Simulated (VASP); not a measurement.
# GaAs (F-43m) in VASP: further runs

The runs below take GaAs through electric field gradients, with PBE.

Everything below comes from runs of VASP 6.6.1. Logs are shortened: lines on timing, memory, paths and dates and some standing lists are left out, and cuts for length are marked.

**The experiment to reproduce.**

“Evidence of valence band perturbations in GaAsN/GaAs(001): A combined variable-angle spectroscopic ellipsometry and modulated photoreflectance investigation”, 2008, arxiv:0805.2212 reports, for a bulk crystal of GaAs at 300 K: band gap 1.412 ± 0.01 eV (direct).

How close the calculation comes is told below.

## Step 1: The cell of the first run

It takes space group F-43m (No. 216, cubic). Conventional cell: a = 5.746 Å, b = 5.746 Å, c = 5.746 Å, α = 90.00°, β = 90.00°, γ = 90.00°. Ga (site symmetry -43m) has 4 As at 2.49 Å within 3.3 Å. Within 3.3 Å of As (site symmetry -43m) lie 4 Ga at 2.49 Å.

## Step 2: Electric field gradients, PBE

Contents of INCAR:

```
ALGO = Normal
EDIFF = 1E-8
ENCUT = 400
GGA = PE
GGA_COMPAT = F
ISIF = 2
ISMEAR = 0
LASPH = T
LCHARG = F
LEFG = T
LREAL = F
LWAVE = F
NBANDS = 16
NELM = 120
PREC = Accurate
SIGMA = 0.05
```

Contents of KPOINTS:

```
k-points
0
Gamma
  14 14 14
```

Contents of POSCAR:

```
GaAs
1.0
    0.0000000000      2.8727620527      2.8727620527
    2.8727620527      0.0000000000      2.8727620527
    2.8727620527      2.8727620527      0.0000000000
Ga As
1 1
Direct
    0.0000000000      0.0000000000      0.0000000000
    0.2500000000      0.2500000000      0.2500000000
```

Potentials or basis: VASP PAW PBE potentials, release 64 (Ga_d, As).

Launch:

```console
$ cat potpaw_PBE.64/Ga_d/POTCAR potpaw_PBE.64/As/POTCAR > POTCAR
$ mpirun -np 1 vasp_std > vasp.out
```

OUTCAR:

```text
EDIFF = 1E-8
   ENCUT = 400
   GGA = PE
   ISIF = 2
   ISMEAR = 0
   LASPH = T
   LREAL = F
   NELM = 120
   PREC = Accurate

 ion  position               nearest neighbor table
   1  0.000  0.000  0.000-   2 2.49   2 2.49   2 2.49   2 2.49
   2  0.250  0.250  0.250-   1 2.49   1 2.49   1 2.49   1 2.49

  LATTYP: Found a face centered cubic cell.
 ALAT       =     5.7455241054

  Lattice vectors:

 A1 = (   0.0000000000,   2.8727620527,   2.8727620527)
 A2 = (   2.8727620527,   0.0000000000,   2.8727620527)
 A3 = (   2.8727620527,   2.8727620527,   0.0000000000)

Analysis of symmetry for initial positions (statically):
=====================================================================
 Subroutine PRICEL returns:
 Original cell was already a primitive cell.

 Routine SETGRP: Setting up the symmetry group for a
 face centered cubic supercell.

 Subroutine GETGRP returns: Found 24 space group operations
 (whereof 24 operations were pure point group operations)
 out of a pool of 48 trial point group operations.

The static configuration has the point symmetry T_d .

Analysis of symmetry for dynamics (positions and initial velocities):
=====================================================================
 Subroutine PRICEL returns:
 Original cell was already a primitive cell.

 Routine SETGRP: Setting up the symmetry group for a
 face centered cubic supercell.

 Subroutine GETGRP returns: Found 24 space group operations
 (whereof 24 operations were pure point group operations)
 out of a pool of 48 trial point group operations.

The dynamic configuration has the point symmetry T_d .

 Subroutine INISYM returns: Found 24 space group operations
 (whereof 24 operations are pure point group operations),
 and found     1 'primitive' translations

----------------------------------------------------------------------------------------

                                     Primitive cell

  volume of cell :      47.4164

  direct lattice vectors                    reciprocal lattice vectors
     0.000000000  2.872762053  2.872762053    -0.174048526  0.174048526  0.174048526
     2.872762053  0.000000000  2.872762053     0.174048526 -0.174048526  0.174048526
     2.872762053  2.872762053  0.000000000     0.174048526  0.174048526 -0.174048526

  length of vectors
     4.062699056  4.062699056  4.062699056     0.301460890  0.301460890  0.301460890

  position of ions in fractional coordinates (direct lattice)
     0.000000000  0.000000000  0.000000000
     0.250000000  0.250000000  0.250000000

  ion indices of the primitive-cell ions
   primitive index   ion index
                 1           1
                 2           2

----------------------------------------------------------------------------------------

 KPOINTS: k-points

Automatic generation of k-mesh.
 Grid dimensions read from file:
 generate k-points for:   14   14   14

 Generating k-lattice:

  Cartesian coordinates                     Fractional coordinates (reciprocal lattice)
    -0.012432038  0.012432038  0.012432038     0.071428571  0.000000000  0.000000000
     0.012432038 -0.012432038  0.012432038     0.000000000  0.071428571  0.000000000
     0.012432038  0.012432038 -0.012432038     0.000000000  0.000000000  0.071428571

  Length of vectors
     0.021532921  0.021532921  0.021532921

  Shift w.r.t. Gamma in fractional coordinates (k-lattice)
     0.000000000  0.000000000  0.000000000

 Subroutine IBZKPT returns following result:
 ===========================================

 Found    104 irreducible k-points:

 Following reciprocal coordinates:
            Coordinates               Weight
  0.000000  0.000000  0.000000      1.000000
  0.071429  0.000000  0.000000      8.000000
  0.142857  0.000000  0.000000      8.000000
  0.214286  0.000000  0.000000      8.000000
  0.285714  0.000000  0.000000      8.000000
  0.357143  0.000000  0.000000      8.000000
[... 16 lines left out ...]
  0.214286  0.142857  0.000000     24.000000
  0.285714  0.142857  0.000000     24.000000
 [... further k-points ...]
   k-points           NKPTS =    104   k-points in BZ     NKDIM =    104   number of bands    NBANDS=     16
   number of dos      NEDOS =    301   number of ions     NIONS =      2
   total plane-waves  NPLWV =  21952
   dimension x,y,z NGX =    28 NGY =   28 NGZ =   28
   dimension x,y,z NGXF=    56 NGYF=   56 NGZF=   56
   ions per type =               1   1
   NGX,Y,Z   is equivalent  to a cutoff of  11.46, 11.46, 11.46 a.u.
   NGXF,Y,Z  is equivalent  to a cutoff of  22.92, 22.92, 22.92 a.u.
 SYSTEM =  unknown system
   PREC   = accura    normal or accurate (medium, high low for compatibility)
   ISTART =      0    job   : 0-new  1-cont  2-samecut
   ICHARG =      2    charge: 1-file 2-atom 10-const
   ISPIN  =      1    spin polarized calculation?
   LNONCOLLINEAR =      F non collinear calculations
   LSORBIT =      F    spin-orbit coupling
   LASPH  =      T    aspherical Exc in radial PAW
   ENCUT  =  400.0 eV  29.40 Ry    5.42 a.u.   6.63  6.63  6.63*2*pi/ulx,y,z
   NELM   =    120;   NELMIN=  2; NELMDL= -5     # of ELM steps
   EDIFF  = 0.1E-07   stopping-criterion for ELM
   LREAL  =      F    real-space projection
   EDIFFG = 0.1E-06   stopping-criterion for IOM
   NSW    =      0    number of steps for IOM
   IBRION =     -1    ionic relax: 0-MD 1-quasi-New 2-CG
   NFREE  =      0    steps in history (QN), initial steepest desc. (CG)
   ISIF   =      2    stress and relaxation
   ISYM   =      2    0-nonsym 1-usesym 2-fastsym
   POTIM  = 0.5000    time-step for ionic-motion
   TEBEG  =    0.0;   TEEND  =   0.0 temperature during run
   PSTRESS=    0.0 pullay stress
   NELECT =      18.0000    total number of electrons
   NUPDOWN=      -1.0000    fix difference up-down
   EMIN   =  10.00;   EMAX   =-10.00  energy-range for DOS
   EFERMI =   0.00;   METHOD = LEGACY
   ISMEAR =     0;   SIGMA  =   0.05  broadening in eV -4-tet -1-fermi 0-gaus
   EFERMI_NEDOS =   21; number of points for ismear=-14 and -15
   IALGO  =     38    algorithm
   IMIX   =      4    mixing-type and parameters
     AMIX     =   0.40;   BMIX     =  1.00
     AMIX_MAG =   1.60;   BMIX_MAG =  1.00
  volume/ion in A,a.u.               =      23.71       159.99
  Fermi-wavevector in a.u.,A,eV,Ry     =   1.185376  2.240035 19.117757  1.405115
  Thomas-Fermi vector in A             =   2.321571
   LORBIT       =      0    0 simple, 1 ext, 2 COOP (PROOUT), +10 PAW based schemes
   GGA     = PE    functional components
   LHFCALC =     F    Hartree Fock is set to
   AEXX    =    0.0000 exact exchange contribution
   IVDW    =     0    specifies the selected vdW correction
   LEPSILON=     F    determine dielectric tensor
   LRPA    =     F    only Hartree local field effects (RPA)
 non-spin polarized calculation
 Gauss-broadening in eV      SIGMA  =   0.05
  energy-cutoff  :      400.00
  volume of cell :       47.42
 maximum number of plane-waves:       886
   NGX = 13   NGY = 13   NGZ = 13

 number of electron      18.0000016 magnetization

 Free energy of the ion-electron system (eV)
  ---------------------------------------------------
  ext. energy  EPLUGINS =         0.00000000
  ---------------------------------------------------
  free energy    TOTEN  =        -8.27540330 eV

  energy without entropy =       -8.27540081  energy(sigma->0) =       -8.27540206

 E-fermi :   3.5768     XC(G=0):  -9.3725

 val. band max:        3.4881594881   @ k =   0.0000   0.0000   0.0000
 cond. band min:       3.6507079802   @ k =   0.0000   0.0000   0.0000
 fundamental gap:      0.1625484921
 Fermi energy:         3.5767997026

 k-point     1 :       0.0000    0.0000    0.0000
  band No.  band energies     occupation
      1     -11.2357      2.00000
      2     -11.2356      2.00000
      3     -11.2356      2.00000
      4     -11.1676      2.00000
      5     -11.1676      2.00000
      6      -8.9011      2.00000
[... 8 lines left out ...]
     15      13.4921      0.00000
     16      13.4921      0.00000

 k-point     2 :       0.0714    0.0000    0.0000
  band No.  band energies     occupation
      1     -11.2394      2.00000
      2     -11.2347      2.00000
      3     -11.2347      2.00000
      4     -11.1677      2.00000
      5     -11.1677      2.00000
      6      -8.8450      2.00000
[... 8 lines left out ...]
     15      13.0874      0.00000
     16      13.0874      0.00000

 k-point     3 :       0.1429    0.0000    0.0000
  band No.  band energies     occupation
      1     -11.2492      2.00000
      2     -11.2319      2.00000
      3     -11.2319      2.00000
      4     -11.1678      2.00000
      5     -11.1678      2.00000
      6      -8.6805      2.00000
[... 8 lines left out ...]
     15      12.5789      0.00000
     16      12.5789      0.00000

 k-point     4 :       0.2143    0.0000    0.0000
  band No.  band energies     occupation
      1     -11.2627      2.00000
      2     -11.2281      2.00000
      3     -11.2281      2.00000
      4     -11.1675      2.00000
      5     -11.1675      2.00000
      6      -8.4189      2.00000
[... 8 lines left out ...]
     15      12.3798      0.00000
     16      12.4300      0.00000

 k-point     5 :       0.2857    0.0000    0.0000
  band No.  band energies     occupation
      1     -11.2771      2.00000
      2     -11.2244      2.00000
      3     -11.2244      2.00000
      4     -11.1668      2.00000
      5     -11.1668      2.00000
      6      -8.0832      2.00000
[... 8 lines left out ...]
     15      12.6252      0.00000
     16      12.6252      0.00000

 k-point     6 :       0.3571    0.0000    0.0000
  band No.  band energies     occupation
      1     -11.2894      2.00000
      2     -11.2214      2.00000
      3     -11.2214      2.00000
      4     -11.1656      2.00000
      5     -11.1656      2.00000
      6      -7.7185      2.00000
[... 8 lines left out ...]
     15      13.3098      0.00000
     16      13.3098      0.00000
[... 267 lines left out ...]
 k-point    21 :      -0.0714    0.0714    0.0000
  band No.  band energies     occupation
      1     -11.2456      2.00000
      2     -11.2336      2.00000
      3     -11.2321      2.00000
      4     -11.1684      2.00000
      5     -11.1672      2.00000
      6      -8.7528      2.00000
[... 8 lines left out ...]
     15      12.4179      0.00000
     16      12.9604      0.00000

 k-point    22 :       0.1429    0.1429    0.0000
  band No.  band energies     occupation
      1     -11.2573      2.00000
      2     -11.2282      2.00000
      3     -11.2282      2.00000
      4     -11.1707      2.00000
      5     -11.1656      2.00000
      6      -8.6067      2.00000
[... 8 lines left out ...]
     15      12.4843      0.00000
     16      13.8130      0.00000

 k-point    23 :       0.2143    0.1429    0.0000
  band No.  band energies     occupation
      1     -11.2678      2.00000
      2     -11.2247      2.00000
      3     -11.2241      2.00000
      4     -11.1721      2.00000
      5     -11.1646      2.00000
      6      -8.4127      2.00000
[... 8 lines left out ...]
     15      13.2181      0.00000
     16      13.7623      0.00000

 k-point    24 :       0.2857    0.1429    0.0000
  band No.  band energies     occupation
      1     -11.2793      2.00000
      2     -11.2216      2.00000
      3     -11.2200      2.00000
      4     -11.1728      2.00000
      5     -11.1638      2.00000
      6      -8.1302      2.00000
[... 8 lines left out ...]
     15      13.7084      0.00000
     16      13.8108      0.00000

 [... further k-points ...]

------------------------ aborting loop because EDIFF is reached ----------------------------------------

  FORCE on cell =-STRESS in cart. coord.  units (eV):
  Direction    XX          YY          ZZ          XY          YZ          ZX
  --------------------------------------------------------------------------------------
  -------------------------------------------------------------------------------------
  Total       -0.0050054     -0.0050054     -0.0050054      0.0000000      0.0000000      0.0000000
  in kB       -0.1691297     -0.1691297     -0.1691297      0.0000000      0.0000000      0.0000000
  external PRESSURE =      -0.1691297 kB  Pullay stress =       0.0000000 kB

 VOLUME and BASIS-vectors are now :
 -----------------------------------------------------------------------------
  energy-cutoff  :      400.00
  volume of cell :       47.42
      direct lattice vectors                 reciprocal lattice vectors
     0.000000000  2.872762053  2.872762053    -0.174048526  0.174048526  0.174048526
     2.872762053  0.000000000  2.872762053     0.174048526 -0.174048526  0.174048526
     2.872762053  2.872762053  0.000000000     0.174048526  0.174048526 -0.174048526

 POSITION                                       TOTAL-FORCE (eV/Angst)
 -----------------------------------------------------------------------------------
      0.00000      0.00000      0.00000         0.000000      0.000000      0.000000
      1.43638      1.43638      1.43638        -0.000000     -0.000000     -0.000000
 -----------------------------------------------------------------------------------
    total drift:                                0.000001      0.000001      0.000001

  FREE ENERGIE OF THE ION-ELECTRON SYSTEM (eV)
  ---------------------------------------------------
  free  energy   TOTEN  =        -8.2754033010 eV

  energy  without entropy=       -8.2754008096  energy(sigma->0) =       -8.27540206

 Electric field gradients (V/A^2)
---------------------------------------------------------------------
 ion       V_xx      V_yy      V_zz      V_xy      V_xz      V_yz
---------------------------------------------------------------------
   1       0.000     0.000     0.000     0.001     0.001     0.001
   2       0.000     0.000     0.000    -0.000    -0.000    -0.000
---------------------------------------------------------------------

 Electric field gradients after diagonalization (V/A^2)
 (convention: |V_zz| > |V_xx| > |V_yy|)
----------------------------------------------------------------------
 ion       V_xx      V_yy      V_zz     asymmetry (V_yy - V_xx)/ V_zz
----------------------------------------------------------------------
   1      -0.001    -0.001     0.001       0.000
   2       0.000     0.000    -0.001       0.000
----------------------------------------------------------------------

           NMR quadrupolar parameters

 Cq : quadrupolar parameter    Cq=e*Q*V_zz/h
 eta: asymmetry parameters     (V_yy - V_xx)/ V_zz
 Q  : nuclear electric quadrupole moment in mb (millibarn)
----------------------------------------------------------------------
 ion       Cq(MHz)       eta       Q (mb)
----------------------------------------------------------------------
   1       0.000       0.000       1.000
   2      -0.000       0.000       1.000
----------------------------------------------------------------------
```

It took 90 s on 1 thread of Intel Xeon 8481C, shared host; peak memory 0.19 GiB.

What came out:

```yaml
Free_energy: -8.2754 eV
Pressure: 0.0 GPa
Band_gap_on_the_k_mesh: 0.16 eV
Largest_electric_field_gradient_by_atom: under 0.05 V/Å² on every atom
```

Caveat: semilocal functionals underestimate gaps, and a narrow one can read as zero.

## Step 3: Electric field gradients, PBE

This run uses another cell than the first one, of 22.59 Å³/atom.

Contents of INCAR:

```
SYSTEM = GaAs
  PREC = Accurate
  ENCUT = 400
  EDIFF = 1E-8
  ISMEAR = 0
  SIGMA = 0.05
  LREAL = .False.
  LASPH = .True.
  NELM = 120
  ALGO = Normal
  ISIF = 2
  LWAVE = .False.
  LCHARG = .False.
  GGA = PE
  LEFG = .True.
  NBANDS = 16
  GGA_COMPAT = .False.
```

Contents of KPOINTS:

```
Automatic mesh
0
Gamma
  14 14 14
  0 0 0
```

Contents of POSCAR:

```
GaAs
1.0
    0.0000000000      2.8268500000      2.8268500000
    2.8268500000      0.0000000000      2.8268500000
    2.8268500000      2.8268500000      0.0000000000
Ga As
1 1
Direct
    0.0000000000      0.0000000000      0.0000000000
    0.2500000000      0.2500000000      0.2500000000
```

Potentials or basis: VASP PAW PBE potentials, release 64 (Ga_d, As).

Launch:

```console
$ cat potpaw_PBE.64/Ga_d/POTCAR potpaw_PBE.64/As/POTCAR > POTCAR
$ mpirun -np 1 vasp_std > vasp.out
```

OUTCAR:

```text
SYSTEM = GaAs
   PREC = Accurate
   ENCUT = 400
   EDIFF = 1E-8
   ISMEAR = 0
   LREAL = .False.
   LASPH = .True.
   NELM = 120
   ISIF = 2
   GGA = PE

 ion  position               nearest neighbor table
   1  0.000  0.000  0.000-   2 2.45   2 2.45   2 2.45   2 2.45
   2  0.250  0.250  0.250-   1 2.45   1 2.45   1 2.45   1 2.45

  LATTYP: Found a face centered cubic cell.
 ALAT       =     5.6537000000

  Lattice vectors:

 A1 = (   0.0000000000,   2.8268500000,   2.8268500000)
[... 670 lines left out ...]
  ---------------------------------------------------
  free  energy   TOTEN  =        -8.2508233177 eV

  energy  without entropy=       -8.2508233177  energy(sigma->0) =       -8.25082332

 Electric field gradients (V/A^2)
---------------------------------------------------------------------
 ion       V_xx      V_yy      V_zz      V_xy      V_xz      V_yz
---------------------------------------------------------------------
   1      -0.000     0.000    -0.000     0.003     0.003     0.003
   2       0.000     0.000    -0.000    -0.000    -0.000    -0.000
---------------------------------------------------------------------

 Electric field gradients after diagonalization (V/A^2)
 (convention: |V_zz| > |V_xx| > |V_yy|)
----------------------------------------------------------------------
 ion       V_xx      V_yy      V_zz     asymmetry (V_yy - V_xx)/ V_zz
----------------------------------------------------------------------
   1      -0.003    -0.003     0.007       0.000
   2       0.000     0.000    -0.001       0.000
----------------------------------------------------------------------

           NMR quadrupolar parameters

 Cq : quadrupolar parameter    Cq=e*Q*V_zz/h
 eta: asymmetry parameters     (V_yy - V_xx)/ V_zz
 Q  : nuclear electric quadrupole moment in mb (millibarn)
----------------------------------------------------------------------
 ion       Cq(MHz)       eta       Q (mb)
----------------------------------------------------------------------
   1       0.000       0.000       1.000
   2      -0.000       0.000       1.000
----------------------------------------------------------------------
```

stdout:

```text
POSCAR found type information on POSCAR GaAs
 POSCAR found :  2 types and       2 ions
 scaLAPACK will be used
 LDA part: xc-table for (Slater+PW92), standard interpolation
 POSCAR, INCAR and KPOINTS ok, starting setup
 FFT: planning ... GRIDC
 FFT: planning ... GRID_SOFT
 FFT: planning ... GRID
 WAVECAR not read
 entering main loop
ion   1

ion   2
```

Run time: 58 s. Hardware: 1 thread of Intel Xeon 8481C, shared host; peak memory 0.19 GiB.

What came out:

| Property | Result |
| --- | --- |
| Free energy | -8.2508 eV |
| Pressure | 3.3 GPa |
| Band gap on the k mesh | 0.52 eV |
| Largest electric field gradient by atom | under 0.05 V/Å² on every atom |

Caveat: the cell stands under pressure; semilocal functionals underestimate gaps, and a narrow one can read as zero. A k mesh can miss the band edges.

## Step 4: How close it comes

Step 2. Measured gap of GaAs: 1.412 eV (direct; 300 K; “Evidence of valence band perturbations in GaAsN/GaAs(001): A combined variable-angle spectroscopic ellipsometry and modulated photoreflectance investigation”, 2008, arxiv:0805.2212). This calculation gives 0.16 eV (-1.25 eV). So large a miss can be the level of theory's own, or it may mean another phase, state or a wrong row. 3 values of this kind are on record (1.412 to 1.51 eV); this one was drawn at random among those near their median, those with a stated uncertainty first. Spin-orbit coupling on As, Ga is left out. The value is that of PBE, without temperature or zero-point motion. Semilocal functionals fall short of measured gaps as a rule.
